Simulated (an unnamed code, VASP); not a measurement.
# One calculation of AlNi, two programs

```
CELL_PARAMETERS angstrom
2.83236 0.00000 0.00000
0.00000 2.83236 0.00000
0.00000 0.00000 2.83236
ATOMIC_POSITIONS crystal
Al 0.50000 0.50000 0.50000
Ni 0.00000 0.00000 0.00000
```

Alike in both runs: functional LDA; k mesh 14 × 14 × 14; occupations gaussian, width 0.1 eV; no spin polarisation.

The unnamed code relaxed the structure, and its values are those at the end. VASP's run is a single point on that final structure, the one shown.

|  | VASP | unnamed code |
| --- | --- | --- |
| version | VASP 6.6.1 | unnamed code |
| potentials or method | VASP PAW LDA potentials, release 64 (Al, Ni) | scalar-relativistic, plane waves, PAW |
| plane-wave cutoff (eV) | 600 | 420 |
| valence electrons in the cell | 13 | 21 |

The unnamed code gave:

```
gap on the k mesh at the Fermi level (eV) : none
pressure (GPa)                            : 0.0
```

Question: Estimate VASP's values.

Answer: gap on the k mesh at the Fermi level (eV): none; pressure (GPa): 0.4.

The unnamed code warns that its potentials were made for another functional, while VASP's fit it. LDA's correlation is that of Perdew and Zunger in VASP and of Perdew and Wang (1992) in the unnamed code. A gap of «none» marks a metal or a gap that the smearing closes. VASP's potentials hold 13 valence electrons a cell and the unnamed code's 21, so a difference there can come from the potentials and not from the codes.

Run times:

|  | unnamed code | VASP |
| --- | --- | --- |
| wall time | 7.2 s | not given |
| run on | 4 threads | 1 core |
| processor | Intel Xeon Platinum 8259CL (Skylake/Cascade Lake) | Intel Xeon 8259CL |
| launch command | `dft run input.yaml --threads 4 --pin off --max-ram 10240MiB --backend cpu --events-out ev --progress --plain --runs-dir out` | `mpirun -np 1 vasp_std > vasp.out` |

Each run was timed once on a shared host, so it is rough. The unnamed code's time covers its whole relaxation, of 5 steps. The unnamed code was a development build.
